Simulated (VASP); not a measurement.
Wanted: the native input for a VASP 6.6.1 run.

* Task: single point
* Functional: PBE
* Potentials or basis: VASP PAW PBE potentials, release 64 (Al, Sc_sv, N)
* Cutoff: 600 eV
* k mesh: 6 × 6 × 2
* Occupations: gaussian, width 0.01 eV
* Spin: no spin polarisation
* Dipole correction: no
* Further INCAR settings: ALGO = Normal; EDIFF = 1e-06; NBANDS = 20

The structure of ScAlN2 lies in POSCAR:

```
ScAlN2
1.0
    3.3222976093      0.0000000000      0.0000000000
   -1.6611488047      2.8771941286      0.0000000000
    0.0000000000      0.0000000000      5.1666431187
Al Sc N
1 1 2
Direct
    0.3333333333      0.6666666667     -0.0010057902
    0.6666666667      0.3333333333      0.4856997081
    0.3333333333      0.6666666667      0.3620601104
    0.6666666667      0.3333333333      0.9032459717
```

One way to write it, as run:

INCAR

```
PREC = Accurate
ENCUT = 600
EDIFF = 1E-6
ISMEAR = 0
SIGMA = 0.01
LREAL = False
LASPH = True
NELM = 120
ALGO = Normal
ISIF = 2
LWAVE = False
LCHARG = False
GGA = PE
NBANDS = 20
GGA_COMPAT = False
```

KPOINTS

```
Automatic mesh
0
Gamma
  6 6 2
```

Potentials or basis: VASP PAW PBE potentials, release 64 (Al, Sc_sv, N).

The run is started by

```sh
$ cat potpaw_PBE.64/Al/POTCAR potpaw_PBE.64/Sc_sv/POTCAR potpaw_PBE.64/N/POTCAR > POTCAR
$ mpirun -np 1 vasp_std > vasp.out
```

It gave:

* Pressure: 3.2 GPa
* Largest force: 0.146 eV/Å
* Band gap on the k mesh: 3.19 eV

Caveat: the k points lie up to 0.61 Å⁻¹ apart.

Run time: 9.9 s on 1 thread of Intel(R) Xeon(R) 6975P-C (Granite Rapids) (shared host), peak memory 0.18 GiB.
